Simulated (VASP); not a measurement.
# W2Se3S (an interface model) in VASP: single point with LDA

Aim: the single point of W2Se3S (an interface model) with LDA.

All numbers are computed with VASP 6.6.1; they aren't measurements. Logs are shortened: lines on timing, memory, paths and dates and some standing lists are left out, and cuts for length are marked.

### 1 The cell of the first run

The cell holds layers of an interface, 6 atoms: a = 3.216 Å, b = 3.216 Å, c = 24.560 Å, α = 90.00°, β = 90.00°, γ = 120.00°.

### 2 Single point, LDA

INCAR reads:

```
SYSTEM = W2Se3S
ALGO = Normal ; DIPOL = 0.5 0.5 0.501
EDIFF = 1E-6 ; ENCUT = 400
GGA_COMPAT = .FALSE. ; IDIPOL = 3
ISIF = 2 ; ISMEAR = 0
LASPH = .TRUE. ; LCHARG = .TRUE.
LDIPOL = .TRUE. ; LELF = .TRUE.
LREAL = .FALSE. ; LVACPOTAV = .TRUE.
LVHAR = .TRUE. ; LWAVE = .FALSE.
NBANDS = 35 ; NELM = 120
NELMDL = -8 ; PREC = Accurate
SIGMA = 0.04
```

KPOINTS reads:

```
k-points
0
G
  12 12 1
  0 0 0
```

POSCAR reads:

```
W2Se3S
1.0
    3.2164284126      0.0000000000      0.0000000000
   -1.6082142063      2.7855087148      0.0000000000
    0.0000000000      0.0000000000     24.5600000000
Se W S
3 2 1
Direct
    0.6666666667      0.3333333333      0.3036050402
    0.6666666667      0.3333333333      0.4402104337
    0.0000000000      0.0000000000      0.6967776654
    0.3333333333      0.6666666667      0.3719018895
    0.3333333333      0.6666666667      0.6280844738
    0.0000000000      0.0000000000      0.5663423214
```

Potentials or basis: VASP PAW LDA potentials, release 64 (Se, W_sv, S).

The run is started by

```sh
$ cat potpaw_LDA.64/Se/POTCAR potpaw_LDA.64/W_sv/POTCAR potpaw_LDA.64/S/POTCAR > POTCAR
$ mpirun -np 1 vasp_std > vasp.out
```

OUTCAR:

```text
SYSTEM = W2Se3S
   EDIFF = 1E-6
   ENCUT = 400
   ISIF = 2
   ISMEAR = 0
   LASPH = .TRUE.
   LREAL = .FALSE.
   NELM = 120
   NELMDL = -8
   PREC = Accurate

 ion  position               nearest neighbor table
   1  0.667  0.333  0.304-   4 2.50   4 2.50   4 2.50
   2  0.667  0.333  0.440-   4 2.50   4 2.50   4 2.50
   3  0.000  0.000  0.697-   5 2.51   5 2.51   5 2.51
   4  0.333  0.667  0.372-   1 2.50   1 2.50   1 2.50   2 2.50   2 2.50   2 2.50
   5  0.333  0.667  0.628-   6 2.40   6 2.40   6 2.40   3 2.51   3 2.51   3 2.51
   6  0.000  0.000  0.566-   5 2.40   5 2.40   5 2.40

  LATTYP: Found a hexagonal cell.
 ALAT       =     3.2164284126
 C/A-ratio  =     7.6357987337

  Lattice vectors:

 A1 = (   3.2164284126,   0.0000000000,   0.0000000000)
 A2 = (  -1.6082142063,   2.7855087148,   0.0000000000)
 A3 = (   0.0000000000,   0.0000000000,  24.5600000000)

Analysis of symmetry for initial positions (statically):
=====================================================================
 Subroutine PRICEL returns:
 Original cell was already a primitive cell.

 Routine SETGRP: Setting up the symmetry group for a
 hexagonal supercell.

 Subroutine GETGRP returns: Found  6 space group operations
 (whereof  6 operations were pure point group operations)
 out of a pool of 24 trial point group operations.

The static configuration has the point symmetry C_3v.

Analysis of symmetry for dynamics (positions and initial velocities):
=====================================================================
 Subroutine PRICEL returns:
 Original cell was already a primitive cell.

 Routine SETGRP: Setting up the symmetry group for a
 hexagonal supercell.

 Subroutine GETGRP returns: Found  6 space group operations
 (whereof  6 operations were pure point group operations)
 out of a pool of 24 trial point group operations.

The dynamic configuration has the point symmetry C_3v.

 Subroutine INISYM returns: Found  6 space group operations
 (whereof  6 operations are pure point group operations),
 and found     1 'primitive' translations

----------------------------------------------------------------------------------------

                                     Primitive cell

  volume of cell :     220.0426

  direct lattice vectors                    reciprocal lattice vectors
[... 94 lines left out ...]
   NFREE  =      0    steps in history (QN), initial steepest desc. (CG)
   ISIF   =      2    stress and relaxation
   ISYM   =      2    0-nonsym 1-usesym 2-fastsym
   POTIM  = 0.5000    time-step for ionic-motion
   TEBEG  =    0.0;   TEEND  =   0.0 temperature during run
   PSTRESS=    0.0 pullay stress
   NELECT =      52.0000    total number of electrons
   NUPDOWN=      -1.0000    fix difference up-down
   EMIN   =  10.00;   EMAX   =-10.00  energy-range for DOS
   EFERMI =   0.00;   METHOD = LEGACY
   ISMEAR =     0;   SIGMA  =   0.04  broadening in eV -4-tet -1-fermi 0-gaus
   EFERMI_NEDOS =   21; number of points for ismear=-14 and -15
   IALGO  =     38    algorithm
   IMIX   =      4    mixing-type and parameters
     AMIX     =   0.40;   BMIX     =  1.00
     AMIX_MAG =   1.60;   BMIX_MAG =  1.00
  volume/ion in A,a.u.               =      36.67       247.49
  Fermi-wavevector in a.u.,A,eV,Ry     =   1.012139  1.912666 13.938166  1.024426
  Thomas-Fermi vector in A             =   2.145231
   LORBIT       =      0    0 simple, 1 ext, 2 COOP (PROOUT), +10 PAW based schemes
   GGA     = CA    functional components
   LHFCALC =     F    Hartree Fock is set to
   AEXX    =    0.0000 exact exchange contribution
   IVDW    =     0    specifies the selected vdW correction
   LEPSILON=     F    determine dielectric tensor
   LRPA    =     F    only Hartree local field effects (RPA)
 non-spin polarized calculation
 Gauss-broadening in eV      SIGMA  =   0.04
  energy-cutoff  :      400.00
  volume of cell :      220.04
 maximum number of plane-waves:      4028
 NGX is ok and might be reduce to    24
   NGX = 11   NGY = 11   NGZ = 81

 number of electron      52.0000004 magnetization

 dipolmoment           0.000000      0.000000     -0.027949 electrons x Angstroem

 Free energy of the ion-electron system (eV)
  ---------------------------------------------------
  ext. energy  EPLUGINS =         0.00000000
  ---------------------------------------------------
  free energy    TOTEN  =       -49.30467146 eV

  energy without entropy =      -49.30467146  energy(sigma->0) =      -49.30467146

 E-fermi :   1.4841     XC(G=0):  -6.2583

 val. band max:        1.0835313718   @ k =   0.0000   0.0000   0.0000
 cond. band min:       2.1903310933   @ k =   0.3333   0.3333   0.0000
 fundamental gap:      1.1067997215
 Fermi energy:         1.4841065483

 k-point     1 :       0.0000    0.0000    0.0000
  band No.  band energies     occupation
      1     -73.0167      2.00000
      2     -72.3894      2.00000
      3     -37.5541      2.00000
      4     -37.3835      2.00000
      5     -37.3835      2.00000
      6     -36.9651      2.00000
[... 711 lines left out ...]
     34       6.2218      0.00000
     35       6.3505      0.00000

------------------------ aborting loop because EDIFF is reached ----------------------------------------

  FORCE on cell =-STRESS in cart. coord.  units (eV):
  Direction    XX          YY          ZZ          XY          YZ          ZX
  --------------------------------------------------------------------------------------
  -------------------------------------------------------------------------------------
  Total        0.6210387      0.6210387      0.5665313     -0.0000000      0.0000000      0.0000000
  in kB        4.5219156      4.5219156      4.1250360     -0.0000000      0.0000000      0.0000000
  external PRESSURE =       4.3896224 kB  Pullay stress =       0.0000000 kB

 VOLUME and BASIS-vectors are now :
 -----------------------------------------------------------------------------
  energy-cutoff  :      400.00
  volume of cell :      220.04
      direct lattice vectors                 reciprocal lattice vectors
     3.216428413  0.000000000  0.000000000     0.310903857  0.179500426  0.000000000
    -1.608214206  2.785508715  0.000000000     0.000000000  0.359000851  0.000000000
     0.000000000  0.000000000 24.560000000     0.000000000  0.000000000  0.040716612

 POSITION                                       TOTAL-FORCE (eV/Angst)
 -----------------------------------------------------------------------------------
      1.60821      0.92850      7.45654        -0.000000      0.000000     -0.107355
      1.60821      0.92850     10.81157        -0.000000     -0.000000      0.104164
      0.00000      0.00000     17.11286        -0.000000      0.000000      0.103267
     -0.00000      1.85701      9.13391         0.000000     -0.000000     -0.000353
     -0.00000      1.85701     15.42575         0.000000      0.000000     -0.056690
      0.00000      0.00000     13.90937        -0.000000     -0.000000     -0.043033
 -----------------------------------------------------------------------------------
    total drift:                                0.000000     -0.000000     -0.000099

  FREE ENERGIE OF THE ION-ELECTRON SYSTEM (eV)
  ---------------------------------------------------
  free  energy   TOTEN  =       -49.3046714555 eV

  energy  without entropy=      -49.3046714555  energy(sigma->0) =      -49.30467146

 vacuum level on the upper side and lower side of the slab         5.834         6.399
```

OSZICAR:

```text
N       E                     dE             d eps       ncg     rms          rms(c)
DAV:   1     0.411065994538E+03    0.41107E+03   -0.24899E+04  1594   0.108E+03
DAV:   2    -0.229434409293E+02   -0.43401E+03   -0.42052E+03  1665   0.306E+02
DAV:   3    -0.506173467322E+02   -0.27674E+02   -0.27313E+02  1689   0.761E+01
DAV:   4    -0.514234453171E+02   -0.80610E+00   -0.80134E+00  1689   0.136E+01
[... 19 lines left out ...]
DAV:  24    -0.493046629856E+02   -0.82838E-05   -0.20767E-07  1061   0.119E-03    0.457E-04
DAV:  25    -0.493046672173E+02   -0.42317E-05   -0.13504E-07   954   0.799E-04    0.259E-04
DAV:  26    -0.493046698559E+02   -0.26386E-05   -0.10738E-07   979   0.551E-04    0.100E-04
DAV:  27    -0.493046711577E+02   -0.13018E-05   -0.69695E-08   910   0.412E-04    0.690E-05
DAV:  28    -0.493046714555E+02   -0.29783E-06   -0.19470E-08   849   0.227E-04
   1 F= -.49304671E+02 E0= -.49304671E+02  d E =-.437212E-47
```

stdout:

```text
POSCAR found type information on POSCAR SeW S
 POSCAR found :  3 types and       6 ions
 scaLAPACK will be used
 LDA part: xc-table for (Slater(with rela. corr.)+CA(PZ))
 , standard interpolation
 POSCAR, INCAR and KPOINTS ok, starting setup
 FFT: planning ... GRIDC
 FFT: planning ... GRID_SOFT
 FFT: planning ... GRID
 WAVECAR not read
 entering main loop
 -----------------------------------------------------------------------------
|                                                                             |
|           W    W    AA    RRRRR   N    N  II  N    N   GGGG   !!!           |
|           W    W   A  A   R    R  NN   N  II  NN   N  G    G  !!!           |
|           W    W  A    A  R    R  N N  N  II  N N  N  G       !!!           |
|           W WW W  AAAAAA  RRRRR   N  N N  II  N  N N  G  GGG   !            |
|           WW  WW  A    A  R   R   N   NN  II  N   NN  G    G                |
|           W    W  A    A  R    R  N    N  II  N    N   GGGG   !!!           |
|                                                                             |
|     Did not find any points to average over, which means that no vacuum     |
|     field-free region was found. Please increase the size of  your cell     |
|     in the dimension of the dipole correction to obtain accurate            |
|     workfunction values.                                                    |
|                                                                             |
 -----------------------------------------------------------------------------
```

Run time: 2.2 min. Hardware: 1 thread of Intel Xeon (Emerald Rapids), shared host; peak memory 0.29 GiB.

What came out:

```yaml
Free_energy: -49.3047 eV
Largest_force: 0.107 eV/Å
Band_gap_on_the_k_mesh: 1.11 eV (least direct gap 1.13 eV)
```

Forces on the atoms (eV/Å):
```
Se   0.000  0.000 -0.107
Se   0.000  0.000  0.104
Se   0.000  0.000  0.103
W    0.000  0.000  0.000
W    0.000  0.000 -0.057
S    0.000  0.000 -0.043
```

Levels at points of the mesh, in eV from the valence-band top:
```csv
k point,band 24,band 25,band 26,band 27,band 28,band 29
"(0.00, 0.00, 0.00)",-1.10,-0.89,0.00,2.37,2.37,2.70
"(0.50, 0.00, 0.00)",-1.51,-1.01,-0.73,2.08,2.43,2.70
```

Caveat: spin-orbit coupling is left out, which moves the levels of the heavy elements.
